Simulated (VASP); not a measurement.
# Hf2TaN2 (I4/mmm) in VASP: further runs, part 2 of 2

VASP 6.6.1.

**3. Single point, PBE, collinear spin**

This run uses another cell than the first one, of 18.01 Å³/atom.

INCAR reads:

```
SYSTEM = Hf2TaN2
PREC = Accurate
ENCUT = 600
EDIFF = 1E-6
ISMEAR = 0
SIGMA = 0.1
LREAL = .False.
LASPH = .True.
NELM = 200
ALGO = Normal
ISIF = 2
LWAVE = .False.
LCHARG = .False.
ISPIN = 2
MAGMOM = 0 0 1 0 0
LORBIT = 11
LMAXMIX = 4
GGA = PE
NBANDS = 32
GGA_COMPAT = .False.
```

KPOINTS reads:

```
Automatic mesh
0
Gamma
  6 6 6
  0 0 0
```

POSCAR reads:

```
Hf2TaN2
1.0
   -2.1311858837      2.1311858837      4.9557566753
    2.1311858837     -2.1311858837      4.9557566753
    2.1311858837      2.1311858837     -4.9557566753
Hf Ta N
2 1 2
Direct
    0.2500000000      0.7500000000      0.5000000000
    0.7500000000      0.2500000000      0.5000000000
    0.0000000000      0.0000000000      0.0000000000
    0.2051667915      0.2051667915      0.0000000000
    0.7948332085      0.7948332085      0.0000000000
```

Potentials or basis: VASP PAW PBE potentials, release 64 (Hf_pv, Ta_pv, N).

Launch:

```bash
$ cat potpaw_PBE.64/Hf_pv/POTCAR potpaw_PBE.64/Ta_pv/POTCAR potpaw_PBE.64/N/POTCAR > POTCAR
$ mpirun -np 1 vasp_std > vasp.out
```

OUTCAR:

```text
SYSTEM = Hf2TaN2
   PREC = Accurate
   ENCUT = 600
   EDIFF = 1E-6
   ISMEAR = 0
   LREAL = .False.
   LASPH = .True.
   NELM = 200
   ISIF = 2
   ISPIN = 2
   LORBIT = 11
   GGA = PE

 ion  position               nearest neighbor table
   1  0.250  0.750  0.500-   5 2.18   4 2.18   5 2.18   4 2.18   2 3.01   2 3.01   2 3.01   2 3.01
                             3 3.27   3 3.27   3 3.27   3 3.27
   2  0.750  0.250  0.500-   5 2.18   4 2.18   5 2.18   4 2.18   1 3.01   1 3.01   1 3.01   1 3.01
                             3 3.27   3 3.27   3 3.27   3 3.27
   3  0.000  0.000  0.000-   4 2.03   5 2.03   2 3.27   1 3.27   2 3.27   1 3.27   1 3.27   2 3.27
                             1 3.27   2 3.27
   4  0.205  0.205  0.000-   3 2.03   1 2.18   2 2.18   1 2.18   2 2.18
   5  0.795  0.795  0.000-   3 2.03   2 2.18   1 2.18   2 2.18   1 2.18

  LATTYP: Found a body centered tetragonal cell.
 ALAT       =     4.2623717674
[... 1921 lines left out ...]
      2.13119      0.00000      2.47788         0.000000      0.000000      0.000000
      0.00000      2.13119      2.47788         0.000000      0.000000     -0.000000
      0.00000      0.00000      0.00000         0.000000      0.000000     -0.000000
      0.00000      0.00000      2.03351        -0.000000     -0.000000      0.089242
      0.00000      0.00000      7.87800        -0.000000     -0.000000     -0.089242
 -----------------------------------------------------------------------------------
    total drift:                                0.000000     -0.000000     -0.000000

  FREE ENERGIE OF THE ION-ELECTRON SYSTEM (eV)
  ---------------------------------------------------
  free  energy   TOTEN  =       -51.5420917365 eV

  energy  without entropy=      -51.5318647274  energy(sigma->0) =      -51.53697823

 total charge

# of ion       s       p       d       tot
------------------------------------------
    1        0.308   6.519   1.745   8.572
    2        0.308   6.519   1.745   8.572
    3        0.322   6.150   2.244   8.715
    4        1.253   2.532   0.000   3.785
    5        1.253   2.532   0.000   3.785
--------------------------------------------------
tot          3.442  24.252   5.735  33.429

 magnetization (x)

# of ion       s       p       d       tot
------------------------------------------
    1       -0.000  -0.000  -0.000  -0.000
    2       -0.000  -0.000  -0.000  -0.000
    3       -0.000   0.000  -0.000  -0.000
    4        0.000   0.000   0.000   0.000
    5        0.000   0.000   0.000   0.000
--------------------------------------------------
tot         -0.000   0.000  -0.000  -0.000
```

OSZICAR:

```text
N       E                     dE             d eps       ncg     rms          rms(c)
DAV:   1     0.278397605836E+03    0.27840E+03   -0.23644E+04  3840   0.137E+03
DAV:   2    -0.412461087055E+02   -0.31964E+03   -0.30702E+03  4640   0.369E+02
DAV:   3    -0.597183564379E+02   -0.18472E+02   -0.18159E+02  4824   0.765E+01
DAV:   4    -0.600607943169E+02   -0.34244E+00   -0.34127E+00  4680   0.108E+01
DAV:   5    -0.600681939726E+02   -0.73997E-02   -0.73966E-02  5080   0.135E+00    0.719E+01
DAV:   6    -0.519938103185E+02    0.80744E+01   -0.44201E+01  4984   0.295E+01    0.486E+01
DAV:   7    -0.519782356807E+02    0.15575E-01   -0.96732E+00  4880   0.122E+01    0.339E+01
DAV:   8    -0.518098244512E+02    0.16841E+00   -0.43229E+00  4688   0.831E+00    0.619E+00
DAV:   9    -0.515446040213E+02    0.26522E+00   -0.14908E+00  4608   0.388E+00    0.160E+00
DAV:  10    -0.515428805589E+02    0.17235E-02   -0.60065E-02  4576   0.104E+00    0.214E+00
DAV:  11    -0.515421975272E+02    0.68303E-03   -0.37048E-03  4696   0.332E-01    0.383E-01
DAV:  12    -0.515421162854E+02    0.81242E-04   -0.13871E-03  4672   0.156E-01    0.208E-01
DAV:  13    -0.515420933337E+02    0.22952E-04   -0.11225E-04  4728   0.533E-02    0.560E-02
DAV:  14    -0.515420915162E+02    0.18175E-05   -0.20492E-05  4656   0.233E-02    0.625E-02
DAV:  15    -0.515420917365E+02   -0.22022E-06   -0.41142E-06  4192   0.998E-03
   1 F= -.51542092E+02 E0= -.51536978E+02  d E =-.102270E-01  mag=     0.0001
```

It took 12 min on 1 thread of Oxide Virtual Turin-like, shared host; peak memory 0.47 GiB.

Results:

- Free energy: -51.5421 eV
- Pressure: -0.6 GPa
- Largest force: 0.089 eV/Å
- Net moment: 0.00 μB per cell
- Valence electrons inside the program's atomic spheres: Hf 8.57; Ta 8.71; N 3.79

Forces on the atoms (eV/Å):
```
Hf   0.000  0.000  0.000
Hf   0.000  0.000  0.000
Ta   0.000  0.000  0.000
N    0.000  0.000  0.089
N    0.000  0.000 -0.089
```

Stress tensor (GPa, compression positive):
```
-0.96  0.00  0.00
 0.00 -0.96  0.00
 0.00  0.00  0.06
```
